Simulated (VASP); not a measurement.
# C (P4/mmm) in VASP: relaxation of cell and atoms with PBE

Aim: the relaxation of cell and atoms of C with PBE.

All numbers are computed with VASP 6.6.1; they aren't measurements. Logs are shortened: lines on timing, memory, paths and dates and some standing lists are left out, and cuts for length are marked.

## (1) The cell of the first run

Symmetry: P4/mmm, No. 123, tetragonal system. The conventional cell has a = 1.791 Å, b = 1.791 Å, c = 5.141 Å, α = 90.00°, β = 90.00°, γ = 90.00°. Within 2.0 Å of C (site symmetry 4mm) lie 5 C at 1.50 to 1.79 Å.

The cell was generated, and may not be a known phase.

## (2) Relaxation of cell and atoms, PBE

Input file INCAR:

```
SYSTEM = C
PREC = Accurate ; ENCUT = 1300
EDIFF = 1E-7 ; ISMEAR = 0
SIGMA = 0.1 ; LREAL = .False.
LASPH = .True. ; NELM = 120
ALGO = Normal ; ISIF = 3
LWAVE = .False. ; LCHARG = .False.
GGA = PE ; IBRION = 2
NSW = 100 ; EDIFFG = -0.01
GGA_COMPAT = .False. ; NELMIN = 4
```

Input file KPOINTS:

```
Automatic mesh
0
Gamma
  30 30 12
  0 0 0
```

Input file POSCAR:

```
C
1.0
    1.7906299464      0.0000000000      0.0000000000
    0.0000000000      1.7906299464      0.0000000000
    0.0000000000      0.0000000000      5.1410113872
C
2
Direct
    0.0000000000      0.0000000000      0.8540510189
    0.0000000000      0.0000000000      0.1459489811
```

Potentials or basis: VASP PAW PBE potentials, release 64 (C_h).

On the command line:

```sh
cat potpaw_PBE.64/C_h/POTCAR > POTCAR
mpirun -np 1 vasp_std > vasp.out
```

OUTCAR:

```text
SYSTEM = C
   PREC = Accurate
   ENCUT = 1300
   EDIFF = 1E-7
   ISMEAR = 0
   LREAL = .False.
   LASPH = .True.
   NELM = 120
   ISIF = 3
   GGA = PE
   IBRION = 2
   NSW = 100
   EDIFFG = -0.01
   NELMIN = 4

 ion  position               nearest neighbor table
   1  0.000  0.000  0.854-   2 1.50
   2  0.000  0.000  0.146-   1 1.50

  LATTYP: Found a simple tetragonal cell.
 ALAT       =     1.7906299464
 C/A-ratio  =     2.8710630008

  Lattice vectors:

 A1 = (   1.7906299464,   0.0000000000,   0.0000000000)
 A2 = (   0.0000000000,   1.7906299464,   0.0000000000)
 A3 = (   0.0000000000,   0.0000000000,   5.1410113872)

Analysis of symmetry for initial positions (statically):
=====================================================================
 Subroutine PRICEL returns:
 Original cell was already a primitive cell.

 Routine SETGRP: Setting up the symmetry group for a
 simple tetragonal supercell.

 Subroutine GETGRP returns: Found 16 space group operations
 (whereof 16 operations were pure point group operations)
 out of a pool of 16 trial point group operations.

The static configuration has the point symmetry D_4h.

Analysis of symmetry for dynamics (positions and initial velocities):
=====================================================================
 Subroutine PRICEL returns:
 Original cell was already a primitive cell.

 Routine SETGRP: Setting up the symmetry group for a
 simple tetragonal supercell.

 Subroutine GETGRP returns: Found 16 space group operations
 (whereof 16 operations were pure point group operations)
 out of a pool of 16 trial point group operations.

The dynamic configuration has the point symmetry D_4h.

 Subroutine INISYM returns: Found 16 space group operations
 (whereof 16 operations are pure point group operations),
 and found     1 'primitive' translations

----------------------------------------------------------------------------------------

                                     Primitive cell

  volume of cell :      16.4839

  direct lattice vectors                    reciprocal lattice vectors
     1.790629946  0.000000000  0.000000000     0.558462681  0.000000000  0.000000000
     0.000000000  1.790629946  0.000000000     0.000000000  0.558462681  0.000000000
[... 146 lines left out ...]

 VOLUME and BASIS-vectors are now :
 -----------------------------------------------------------------------------
  energy-cutoff  :     1300.00
  volume of cell :       16.48
      direct lattice vectors                 reciprocal lattice vectors
     1.790629946  0.000000000  0.000000000     0.558462681  0.000000000  0.000000000
     0.000000000  1.790629946  0.000000000     0.000000000  0.558462681  0.000000000
     0.000000000  0.000000000  5.141011387     0.000000000  0.000000000  0.194514255

 POSITION                                       TOTAL-FORCE (eV/Angst)
 -----------------------------------------------------------------------------------
      0.00000      0.00000      4.39069         0.000000     -0.000000     -0.014018
      0.00000      0.00000      0.75033         0.000000      0.000000      0.014018
 -----------------------------------------------------------------------------------
    total drift:                                0.000000     -0.000000      0.000000

  FREE ENERGIE OF THE ION-ELECTRON SYSTEM (eV)
  ---------------------------------------------------
  free  energy   TOTEN  =       -13.2705900683 eV

  energy  without entropy=      -13.2658370037  energy(sigma->0) =      -13.26821354

--------------------------------------- Ionic step        2  -------------------------------------------

 number of electron       8.0000000 magnetization

 Free energy of the ion-electron system (eV)
  ---------------------------------------------------
  ext. energy  EPLUGINS =         0.00000000
  ---------------------------------------------------
  free energy    TOTEN  =       -13.27065093 eV

  energy without entropy =      -13.26587465  energy(sigma->0) =      -13.26826279

 E-fermi :   5.4917     XC(G=0): -10.9108

 val. band max:        5.4869892806   @ k =   0.5000   0.2000   0.0000
 cond. band min:       5.4926460632   @ k =   0.4667   0.4667   0.2500
 fundamental gap:      0.0056567826
 Fermi energy:         5.4916559823

 k-point     1 :       0.0000    0.0000    0.0000
  band No.  band energies     occupation
      1     -15.4885      2.00000
      2      -7.8961      2.00000
      3      -1.8971      2.00000
      4      11.9140      0.00000
      5      13.6105      0.00000
      6      15.3345      0.00000
      7      15.3345      0.00000
      8      19.0523      0.00000
[... 243 lines left out ...]
 k-point    24 :       0.2667    0.0333    0.0000
  band No.  band energies     occupation
      1     -12.7658      2.00000
      2      -5.3546      2.00000
      3       0.3127      2.00000
      4       5.0599      2.00000
      5       9.5857      0.00000
      6      15.3137      0.00000
      7      16.1953      0.00000
      8      16.9238      0.00000

 [... further k-points ...]

------------------------ aborting loop because EDIFF is reached ----------------------------------------

  FORCE on cell =-STRESS in cart. coord.  units (eV):
  Direction    XX          YY          ZZ          XY          YZ          ZX
  --------------------------------------------------------------------------------------
  -------------------------------------------------------------------------------------
  Total       -0.0091992     -0.0091992      0.0069264      0.0000000      0.0000000      0.0000000
  in kB       -0.8953232     -0.8953232      0.6741257      0.0000000      0.0000000      0.0000000
  external PRESSURE =      -0.3721736 kB  Pullay stress =       0.0000000 kB

 VOLUME and BASIS-vectors are now :
 -----------------------------------------------------------------------------
  energy-cutoff  :     1300.00
  volume of cell :       16.46
      direct lattice vectors                 reciprocal lattice vectors
     1.789025963  0.000000000 -0.000000000     0.558963380 -0.000000000 -0.000000000
     0.000000000  1.789025963 -0.000000000    -0.000000000  0.558963380 -0.000000000
     0.000000000  0.000000000  5.143352109     0.000000000  0.000000000  0.194425732

 POSITION                                       TOTAL-FORCE (eV/Angst)
 -----------------------------------------------------------------------------------
      0.00000      1.78903      4.39201        -0.000000     -0.000000     -0.006307
      0.00000      0.00000      0.75134         0.000000      0.000000      0.006307
 -----------------------------------------------------------------------------------
    total drift:                                0.000000     -0.000000      0.000000

  FREE ENERGIE OF THE ION-ELECTRON SYSTEM (eV)
  ---------------------------------------------------
  free  energy   TOTEN  =       -13.2706509291 eV

  energy  without entropy=      -13.2658746512  energy(sigma->0) =      -13.26826279

 reached required accuracy - stopping structural energy minimisation
```

CONTCAR:

```text
C
   1.00000000000000
     1.7890259634654724    0.0000000000000000   -0.0000000000000000
     0.0000000000000000    1.7890259634654724   -0.0000000000000000
     0.0000000000000000    0.0000000000000000    5.1433521085298244
  C
     2
Direct
     0.0000000000000000    1.0000000000000000    0.8539194771166180
     0.0000000000000000    0.0000000000000000    0.1460805228833820

  0.00000000E+00  0.00000000E+00  0.00000000E+00
  0.00000000E+00  0.00000000E+00  0.00000000E+00
```

It took 4.1 min on 1 thread of AMD EPYC 9R45 (Zen 5), shared host; peak memory 0.49 GiB.

What came out:

```
Free energy                           : -13.2707 eV
Relaxed volume                        : 8.23 Å³/atom
Relaxed cell                          : a = 1.789 Å, b = 1.789 Å, c = 5.143 Å, α = 90.00°, β = 90.00°, γ = 90.00°
Space group after relaxing (to 0.1 Å) : P4/mmm (No. 123)
Energy gained by relaxing             : 0.0 meV/atom
Ionic steps                           : 2
Pressure after relaxing               : 0.0 GPa
Largest force after relaxing          : 0.006 eV/Å
Band gap on the k mesh                : zero (bands 4 and 5 overlap by 8.10 eV)
```

Forces in eV/Å, atoms in the order of the input:
```
C    0.000  0.000 -0.006
C    0.000  0.000  0.006
```

Final structure:
```yaml
crystal:
  lattice:
    - [1.78903, 0.00000, 0.00000]
    - [0.00000, 1.78903, 0.00000]
    - [0.00000, 0.00000, 5.14335]
  atoms:
    - { symbol: C, position: [0.00000, 0.00000, 0.85392] }
    - { symbol: C, position: [0.00000, 0.00000, 0.14608] }
```

Levels at points of the mesh, in eV from the Fermi level:
```csv
k point,band 1,band 2,band 3,band 4,band 5,band 6,band 7,band 8
"(0.00, 0.00, 0.00)",-20.98,-13.39,-7.39,6.42,8.12,9.84,9.84,13.56
"(0.50, 0.00, 0.00)",-12.44,-10.81,-5.33,-4.15,-0.87,11.25,12.85,12.99
"(0.50, 0.50, 0.00)",-5.00,-5.00,-4.48,-0.07,-0.07,5.19,5.56,9.79
"(0.00, 0.00, 0.50)",-20.96,-13.61,-6.67,2.91,9.85,9.85,13.55,13.55
"(0.50, 0.00, 0.50)",-12.43,-10.80,-5.40,-4.35,-0.50,11.59,12.99,13.63
"(0.50, 0.50, 0.50)",-4.99,-4.99,-4.48,-0.10,-0.10,4.99,5.79,9.85
```

Caveat: this functional lacks dispersion, which binds layers or chains, so the pressure and a relaxed spacing across them are unreliable.
